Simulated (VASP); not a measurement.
# Na16F (a cell with a defect) in VASP: a series of runs

Na16F (a cell with a defect) is run at these levels: PBE; tasks: single point.

Everything below comes from runs of VASP 6.6.1. Logs are shortened: lines on timing, memory, paths and dates and some standing lists are left out, and cuts for length are marked.

### Step 1. The cell of the first run

The cell holds a defect, 17 atoms: a = 8.460 Å, b = 8.460 Å, c = 8.460 Å, α = 90.00°, β = 90.00°, γ = 90.00°.

### Step 2. Single point, PBE

The input, INCAR:

```
PREC     = Accurate       # precision mode
ENCUT    = 520            # plane-wave cutoff, eV
EDIFF    = 1E-7           # SCF threshold, eV
ISMEAR   = 0              # smearing method
SIGMA    = 0.15           # smearing width, eV
LREAL    = Auto         
LASPH    = True           # aspherical terms in the spheres
NELM     = 100            # most SCF steps
ALGO     = Normal         # electronic algorithm
ISIF     = 2              # what is computed and relaxed
LWAVE    = False          # write WAVECAR
LCHARG   = False          # write CHGCAR
GGA      = PE             # functional
NBANDS   = 74             # bands
```

The input, KPOINTS:

```
Automatic mesh
0
Gamma
  2 2 2
```

The input, POSCAR:

```
Na16F
1.0
    8.4600000000      0.0000000000      0.0000000000
    0.0000000000      8.4600000000      0.0000000000
    0.0000000000      0.0000000000      8.4600000000
Na F
16 1
Direct
    0.0000653664      0.0012843972      0.0154833333
    0.5001143026     -0.0180476359      0.0050528369
    0.0002108747      0.5081179669     -0.0092010638
    0.0002829787      0.0260647754      0.4818591017
    0.2544596927      0.2537029551      0.2445046099
    0.5002023641      0.5153453901     -0.0070165485
    0.5001908983      0.0013377069      0.5038022459
    0.7460087470      0.2536586288      0.2443059102
    0.0003180851      0.4609497636      0.4847040189
    0.2530491726      0.7417581560      0.2591708038
    0.2587836879      0.2428091017      0.7696049645
    0.5001734043      0.4965384161      0.5163414894
    0.7473055556      0.7417460993      0.2591065012
    0.7416165485      0.2427817967      0.7696284870
    0.2409243499      0.7565931442      0.7387374704
    0.7593959811      0.7565873522      0.7387315603
    0.0001684397      0.2420787234      0.3255637116
```

Potentials or basis: VASP PAW PBE potentials, release 64 (Na_pv, F).

On the command line:

```
$ cat potpaw_PBE.64/Na_pv/POTCAR potpaw_PBE.64/F/POTCAR > POTCAR
$ mpirun -np 1 vasp_std > vasp.out
```

OUTCAR:

```text
PREC = Accurate
   ENCUT = 520
   EDIFF = 1E-7
   ISMEAR = 0
   LREAL = Auto
   LASPH = True
   NELM = 100
   ISIF = 2
   GGA = PE

 ion  position               nearest neighbor table
   1  0.000  0.001  0.015-
   2  0.500  0.982  0.005-
   3  0.000  0.508  0.991-
   4  0.000  0.026  0.482-  17 2.26
   5  0.254  0.254  0.245-  17 2.26
   6  0.500  0.515  0.993-
   7  0.500  0.001  0.504-
   8  0.746  0.254  0.244-  17 2.26
   9  0.000  0.461  0.485-  17 2.29
  10  0.253  0.742  0.259-
  11  0.259  0.243  0.770-
  12  0.500  0.497  0.516-
  13  0.747  0.742  0.259-
  14  0.742  0.243  0.770-
  15  0.241  0.757  0.739-
  16  0.759  0.757  0.739-
  17  0.000  0.242  0.326-   4 2.26   8 2.26   5 2.26   9 2.29

  LATTYP: Found a simple cubic cell.
 ALAT       =     8.4600000000

  Lattice vectors:

 A1 = (   8.4600000000,   0.0000000000,   0.0000000000)
 A2 = (   0.0000000000,   8.4600000000,   0.0000000000)
 A3 = (   0.0000000000,   0.0000000000,   8.4600000000)

Analysis of symmetry for initial positions (statically):
=====================================================================
 Subroutine PRICEL returns:
 Original cell was already a primitive cell.

 Routine SETGRP: Setting up the symmetry group for a
 simple cubic supercell.

 Subroutine GETGRP returns: Found  1 space group operations
 (whereof  1 operations were pure point group operations)
 out of a pool of 48 trial point group operations.

The static configuration has the point symmetry C_1 .

Analysis of symmetry for dynamics (positions and initial velocities):
=====================================================================
 Subroutine PRICEL returns:
 Original cell was already a primitive cell.

 Routine SETGRP: Setting up the symmetry group for a
 simple cubic supercell.

 Subroutine GETGRP returns: Found  1 space group operations
 (whereof  1 operations were pure point group operations)
 out of a pool of 48 trial point group operations.

The dynamic configuration has the point symmetry C_1 .

 Subroutine INISYM returns: Found  1 space group operations
 (whereof  1 operations are pure point group operations),
 and found     1 'primitive' translations

----------------------------------------------------------------------------------------

                                     Primitive cell

  volume of cell :     605.4957

  direct lattice vectors                    reciprocal lattice vectors
     8.460000000  0.000000000  0.000000000     0.118203310  0.000000000  0.000000000
     0.000000000  8.460000000  0.000000000     0.000000000  0.118203310  0.000000000
     0.000000000  0.000000000  8.460000000     0.000000000  0.000000000  0.118203310

  length of vectors
     8.460000000  8.460000000  8.460000000     0.118203310  0.118203310  0.118203310

  position of ions in fractional coordinates (direct lattice)
     0.000065366  0.001284397  0.015483333
     0.500114303  0.981952364  0.005052837
     0.000210875  0.508117967  0.990798936
     0.000282979  0.026064775  0.481859102
     0.254459693  0.253702955  0.244504610
     0.500202364  0.515345390  0.992983452
[... 9 lines left out ...]
     0.759395981  0.756587352  0.738731560
     0.000168440  0.242078723  0.325563712

  ion indices of the primitive-cell ions
   primitive index   ion index
                 1           1
                 2           2
                 3           3
                 4           4
                 5           5
                 6           6
[... 9 lines left out ...]
                16          16
                17          17

----------------------------------------------------------------------------------------

 KPOINTS: Automatic mesh

Automatic generation of k-mesh.
 Grid dimensions read from file:
 generate k-points for:    2    2    2

 Generating k-lattice:

  Cartesian coordinates                     Fractional coordinates (reciprocal lattice)
     0.059101655  0.000000000  0.000000000     0.500000000  0.000000000  0.000000000
     0.000000000  0.059101655  0.000000000     0.000000000  0.500000000  0.000000000
     0.000000000  0.000000000  0.059101655     0.000000000  0.000000000  0.500000000

  Length of vectors
     0.059101655  0.059101655  0.059101655

  Shift w.r.t. Gamma in fractional coordinates (k-lattice)
     0.000000000  0.000000000  0.000000000

 Subroutine IBZKPT returns following result:
 ===========================================

 Found      8 irreducible k-points:

 Following reciprocal coordinates:
            Coordinates               Weight
  0.000000  0.000000  0.000000      1.000000
  0.500000  0.000000  0.000000      1.000000
  0.000000  0.500000  0.000000      1.000000
  0.000000  0.000000  0.500000      1.000000
  0.500000  0.500000  0.000000      1.000000
  0.000000  0.500000  0.500000      1.000000
  0.500000  0.000000  0.500000      1.000000
  0.500000  0.500000  0.500000      1.000000
   k-points           NKPTS =      8   k-points in BZ     NKDIM =      8   number of bands    NBANDS=     74
   number of dos      NEDOS =    301   number of ions     NIONS =     17
   total plane-waves  NPLWV = 262144
   dimension x,y,z NGX =    64 NGY =   64 NGZ =   64
   dimension x,y,z NGXF=   128 NGYF=  128 NGZF=  128
   ions per type =              16   1
   NGX,Y,Z   is equivalent  to a cutoff of  12.58, 12.58, 12.58 a.u.
   NGXF,Y,Z  is equivalent  to a cutoff of  25.15, 25.15, 25.15 a.u.
 SYSTEM =  unknown system
   PREC   = accura    normal or accurate (medium, high low for compatibility)
   ISTART =      0    job   : 0-new  1-cont  2-samecut
   ICHARG =      2    charge: 1-file 2-atom 10-const
   ISPIN  =      1    spin polarized calculation?
   LNONCOLLINEAR =      F non collinear calculations
   LSORBIT =      F    spin-orbit coupling
   LASPH  =      T    aspherical Exc in radial PAW
   ENCUT  =  520.0 eV  38.22 Ry    6.18 a.u.  15.73 15.73 15.73*2*pi/ulx,y,z
   NELM   =    100;   NELMIN=  2; NELMDL= -5     # of ELM steps
   EDIFF  = 0.1E-06   stopping-criterion for ELM
   LREAL  =      T    real-space projection
   EDIFFG = 0.1E-05   stopping-criterion for IOM
   NSW    =      0    number of steps for IOM
   IBRION =     -1    ionic relax: 0-MD 1-quasi-New 2-CG
   NFREE  =      0    steps in history (QN), initial steepest desc. (CG)
   ISIF   =      2    stress and relaxation
   ISYM   =      2    0-nonsym 1-usesym 2-fastsym
   POTIM  = 0.5000    time-step for ionic-motion
   TEBEG  =    0.0;   TEEND  =   0.0 temperature during run
   PSTRESS=    0.0 pullay stress
   NELECT =     119.0000    total number of electrons
   NUPDOWN=      -1.0000    fix difference up-down
   EMIN   =  10.00;   EMAX   =-10.00  energy-range for DOS
   EFERMI =   0.00;   METHOD = LEGACY
   ISMEAR =     0;   SIGMA  =   0.15  broadening in eV -4-tet -1-fermi 0-gaus
   EFERMI_NEDOS =   21; number of points for ismear=-14 and -15
   IALGO  =     38    algorithm
   IMIX   =      4    mixing-type and parameters
     AMIX     =   0.40;   BMIX     =  1.00
     AMIX_MAG =   1.60;   BMIX_MAG =  1.00
  volume/ion in A,a.u.               =      35.62       240.36
  Fermi-wavevector in a.u.,A,eV,Ry     =   0.951817  1.798673 12.326274  0.905956
  Thomas-Fermi vector in A             =   2.080322
   LORBIT       =      0    0 simple, 1 ext, 2 COOP (PROOUT), +10 PAW based schemes
   GGA     = PE    functional components
   LHFCALC =     F    Hartree Fock is set to
   AEXX    =    0.0000 exact exchange contribution
   IVDW    =     0    specifies the selected vdW correction
   LEPSILON=     F    determine dielectric tensor
   LRPA    =     F    only Hartree local field effects (RPA)
 non-spin polarized calculation
 Gauss-broadening in eV      SIGMA  =   0.15
  energy-cutoff  :      520.00
  volume of cell :      605.50
 maximum number of plane-waves:     16384
 NGX is ok and might be reduce to    64

 number of electron     118.9999991 magnetization

 Free energy of the ion-electron system (eV)
  ---------------------------------------------------
  ext. energy  EPLUGINS =         0.00000000
  ---------------------------------------------------
  free energy    TOTEN  =       -27.27897376 eV

  energy without entropy =      -27.09805717  energy(sigma->0) =      -27.18851546

 E-fermi :   0.2455     XC(G=0):  -6.5037

 val. band max:       -0.0368904508   @ k =   0.5000   0.0000   0.0000
 cond. band min:       0.2623471024   @ k =   0.0000   0.5000   0.5000
 fundamental gap:      0.2992375532
 Fermi energy:         0.2455041345

 k-point     1 :       0.0000    0.0000    0.0000
  band No.  band energies     occupation
      1     -24.7420      2.00000
      2     -24.7296      2.00000
      3     -24.7254      2.00000
      4     -24.7161      2.00000
      5     -24.6996      2.00000
      6     -24.6980      2.00000
[... 63 lines left out ...]
     70       1.8014      0.00000
     71       2.1234      0.00000

 k-point     2 :       0.5000    0.0000    0.0000
  band No.  band energies     occupation
      1     -24.7420      2.00000
      2     -24.7296      2.00000
      3     -24.7253      2.00000
      4     -24.7160      2.00000
      5     -24.6995      2.00000
      6     -24.6973      2.00000
[... 63 lines left out ...]
     70       2.0904      0.00000
     71       2.0958      0.00000

 k-point     3 :       0.0000    0.5000    0.0000
  band No.  band energies     occupation
      1     -24.7418      2.00000
      2     -24.7294      2.00000
      3     -24.7254      2.00000
      4     -24.7164      2.00000
      5     -24.6995      2.00000
      6     -24.6978      2.00000
[... 359 lines left out ...]
     70       2.5858      0.00000
     71       2.7441      0.00000

 k-point     8 :       0.5000    0.5000    0.5000
  band No.  band energies     occupation
      1     -24.7417      2.00000
      2     -24.7294      2.00000
      3     -24.7253      2.00000
      4     -24.7161      2.00000
      5     -24.6993      2.00000
      6     -24.6975      2.00000
[... 63 lines left out ...]
     70       2.5795      0.00000
     71       2.6068      0.00000
 [bands above 71 left out]

------------------------ aborting loop because EDIFF is reached ----------------------------------------

  FORCE on cell =-STRESS in cart. coord.  units (eV):
  Direction    XX          YY          ZZ          XY          YZ          ZX
  --------------------------------------------------------------------------------------
  -------------------------------------------------------------------------------------
  Total       -0.5556757     -0.4010160     -0.3638802     -0.0011036     -0.2082667     -0.0000060
  in kB       -1.4703506     -1.0611119     -0.9628483     -0.0029202     -0.5510860     -0.0000159
  external PRESSURE =      -1.1647703 kB  Pullay stress =       0.0000000 kB

 VOLUME and BASIS-vectors are now :
 -----------------------------------------------------------------------------
  energy-cutoff  :      520.00
  volume of cell :      605.50
      direct lattice vectors                 reciprocal lattice vectors
     8.460000000  0.000000000  0.000000000     0.118203310  0.000000000  0.000000000
     0.000000000  8.460000000  0.000000000     0.000000000  0.118203310  0.000000000
     0.000000000  0.000000000  8.460000000     0.000000000  0.000000000  0.118203310

 POSITION                                       TOTAL-FORCE (eV/Angst)
 -----------------------------------------------------------------------------------
      0.00055      0.01087      0.13099         0.001033     -0.034808     -0.040122
      4.23097      8.30732      0.04275         0.000195     -0.005215      0.001301
      0.00178      4.29868      8.38216         0.000156      0.001000     -0.006123
      0.00239      0.22051      4.07653        -0.000658     -0.007578      0.011474
      2.15273      2.14633      2.06851        -0.005287     -0.000920     -0.008903
      4.23171      4.35982      8.40064        -0.000224      0.004115      0.006170
[... 9 lines left out ...]
      6.42449      6.40073      6.24967        -0.006421     -0.004926     -0.005233
      0.00142      2.04799      2.75427         0.000059      0.024455      0.044497
 -----------------------------------------------------------------------------------
    total drift:                               -0.000989     -0.000846     -0.002877

  FREE ENERGIE OF THE ION-ELECTRON SYSTEM (eV)
  ---------------------------------------------------
  free  energy   TOTEN  =       -27.2789737552 eV

  energy  without entropy=      -27.0980571724  energy(sigma->0) =      -27.18851546
```

It took 4.7 min on 1 thread of Intel Xeon Platinum 8488C (Sapphire Rapids), shared host; peak memory 0.65 GiB.

What came out:

```yaml
Free_energy: -27.2790 eV
Pressure: -0.1 GPa
Largest_force: 0.053 eV/Å
Band_gap_on_the_k_mesh: zero (an odd number of electrons rules out a gap without spin polarisation)
```

Forces on the atoms (eV/Å):
```
Na   0.001 -0.035 -0.040
Na   0.000 -0.005  0.001
Na   0.000  0.001 -0.006
Na  -0.001 -0.008  0.011
Na  -0.005 -0.001 -0.009
Na   0.000  0.004  0.006
Na   0.000  0.004  0.000
Na   0.005  0.000 -0.007
Na  -0.001  0.015  0.018
Na  -0.003  0.006 -0.005
Na   0.001  0.001  0.003
Na   0.000 -0.006 -0.004
Na   0.004  0.006 -0.004
Na  -0.001  0.002  0.002
Na   0.007 -0.005 -0.005
Na  -0.006 -0.005 -0.005
F    0.000  0.024  0.044
```

Caveat: the k points lie up to 0.37 Å⁻¹ apart, too coarse for converged energies and pressures of a metal.

[end of part 1 of 2]

The gap in the log of VASP goes by the Fermi energy; the results here count the filled bands.